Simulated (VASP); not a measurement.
Input of a VASP 6.6.1 run:

POSCAR

```
InAs
1.0
    0.1313846182      3.0637914724      3.0637914724
    3.0637914724      0.1313846182      3.0637914724
    3.0637914724      3.0637914724      0.1313846182
In As
1 1
Direct
    0.0036973268      0.0036973268      0.0036973268
    0.2463026732      0.2463026732      0.2463026732
```

INCAR.step1

```
SYSTEM = InAs
ALGO = Normal
EDIFF = 1E-5
ENCUT = 560
GGA = PE
GGA_COMPAT = .FALSE.
ISMEAR = -1
LASPH = .TRUE.
LCHARG = .FALSE.
LREAL = .FALSE.
LWAVE = .TRUE.
NBANDS = 21
NELM = 120
PREC = Accurate
SIGMA = 0.02
```

Contents of INCAR.step2:

```
SYSTEM = InAs
ALGO = Normal
EDIFF = 1E-6
ENCUT = 560
GGA_COMPAT = .FALSE.
ISIF = 2
ISMEAR = -1
ISTART = 1
LASPH = .TRUE.
LCHARG = .FALSE.
LMIXTAU = .TRUE.
LREAL = .FALSE.
LWAVE = .FALSE.
METAGGA = R2SCAN
NBANDS = 21
NELM = 120
PREC = Accurate
SIGMA = 0.02
```

KPOINTS

```
k-points
0
G
  8 8 8
  0 0 0
```

Potentials or basis: VASP PAW PBE potentials, release 64 (In_d, As_d).

Launch:

```console
$ cat potpaw_PBE.64/In_d/POTCAR potpaw_PBE.64/As_d/POTCAR > POTCAR
$ cp INCAR.step1 INCAR
$ mpirun -np 1 vasp_std > vasp.out
$ cp INCAR.step2 INCAR
$ mpirun -np 1 vasp_std > vasp.out
```

**Question.** Estimate the band gap on the k mesh.

**Answer.** 0.10 eV.

**Question.** What does it give for the pressure?

**Answer.** 3.7 GPa.

Stress tensor (GPa, compression positive):
```
 3.69 -1.85 -1.85
-1.85  3.69 -1.85
-1.85 -1.85  3.69
```

Caveat: the cell differs from its parent crystal (epitaxial 111 strain -4.0%); the cell stands under pressure; semilocal functionals underestimate gaps, and a narrow one can read as zero; the PAW data sets were made with another functional, which shifts forces and pressure a little; spin-orbit coupling is left out, which moves the levels of the heavy elements.

Time and hardware: the r2SCAN single point behind this (2 atoms in its input) needed 2.8 min of wall time on one MPI rank of Intel Xeon Platinum 8488C (Sapphire Rapids). The host was shared with other jobs, which can slow a run.
